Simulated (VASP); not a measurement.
Crystal: CaB2.

```
Ca B
1.0
     3.22643    0.00000    0.00000
    -1.61322    2.79417    0.00000
     0.00000    0.00000    4.06739
Ca B
1 2
Direct
  0.00000 0.00000 0.00000
  0.33333 0.66667 0.50000
  0.66667 0.33333 0.50000
```

| Item | Value |
| --- | --- |
| Program | VASP 6.6.1 |
| Task | relaxation of cell and atoms |
| Functional | revPBE |
| Dispersion | D3(BJ) |
| Potentials or basis | VASP PAW PBE potentials, release 64 (Ca_sv, B) |
| Cutoff | 500 eV |
| k mesh | 11 × 11 × 7 |
| Occupations | fermi-dirac, width 0.05 eV |
| Spin | no spin polarisation |

At the start: pressure -5.0 GPa; volume 12.22 Å³/atom.

Question: Where does the relaxation end?

Answer: Over 3 steps the energy falls by 8.3 meV/atom and the volume is 11.72 Å³/atom (-4.1 %); space group P6/mmm (No. 191, to 0.1 Å) before and after.

Step by step:
```
step  energy change (eV)  largest force (eV/Å)  pressure (GPa)  volume (Å³)
   1              0.0000                0.0000           -5.03        36.67
   2             -0.0222                0.0000            1.84        34.67
   3             -0.0250                0.0000            0.02        35.15
```

Final structure:
```yaml
crystal:
  lattice:
    - [3.17736, 0.00000, 0.00000]
    - [-1.58868, 2.75168, 0.00000]
    - [0.00000, 0.00000, 4.02041]
  atoms:
    - { symbol: Ca, position: [0.00000, 0.00000, 0.00000] }
    - { symbol: B, position: [0.33333, 0.66667, 0.50000] }
    - { symbol: B, position: [0.66667, 0.33333, 0.50000] }
```

Caveat: the PAW data sets were made with another functional, which shifts forces and pressure a little.

Time and hardware: the revPBE+D3(BJ) cell relaxation behind this (3 atoms in its input) took 58 s on one MPI rank of Intel Xeon (Emerald Rapids). Command: `mpirun -np 1 vasp_std > vasp.out`. The host was shared, so the time is rough.
